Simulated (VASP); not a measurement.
Here is a VASP 6.6.1 calculation.

File INCAR:

```
SYSTEM = CoSi
PREC = Accurate ; ENCUT = 520
EDIFF = 1E-6 ; ISMEAR = -1
SIGMA = 0.05 ; LREAL = .False.
LASPH = .True. ; NELM = 80
ALGO = Normal ; ISIF = 2
LWAVE = .False. ; LCHARG = .False.
GGA = PE ; NBANDS = 14
```

Contents of KPOINTS:

```
regular mesh
0
Gamma
  15 15 13
  0 0 0
```

Contents of POSCAR:

```
CoSi
1.0
    2.6590468475      0.0000000000      0.0000000000
   -1.3295234238      2.3028021198      0.0000000000
    0.0000000000      0.0000000000      3.4638580672
Co Si
1 1
Direct
    0.0000000000      0.0000000000      0.0000000000
    0.3333333333      0.6666666667      0.5000000000
```

Potentials or basis: VASP PAW PBE potentials, release 64 (Co, Si).

Command:

```bash
$ cat potpaw_PBE.64/Co/POTCAR potpaw_PBE.64/Si/POTCAR > POTCAR
$ mpirun -np 1 vasp_std > vasp.out
```

Task: Estimate the band gap on the k mesh.

Result: Zero (an odd number of electrons rules out a gap without spin polarisation).

Task: Predict the pressure.

Result: 14.0 GPa.

Caveat: the cell stands under pressure; the run has no spin polarisation. Spin polarisation is off, so any magnetic state and its effect on volume and gap are missing.

Cost: the PBE single point behind this (2 atoms in its input) took 65 s of wall time on one MPI rank of Intel Xeon 8259CL. The host was shared, so the time is rough.
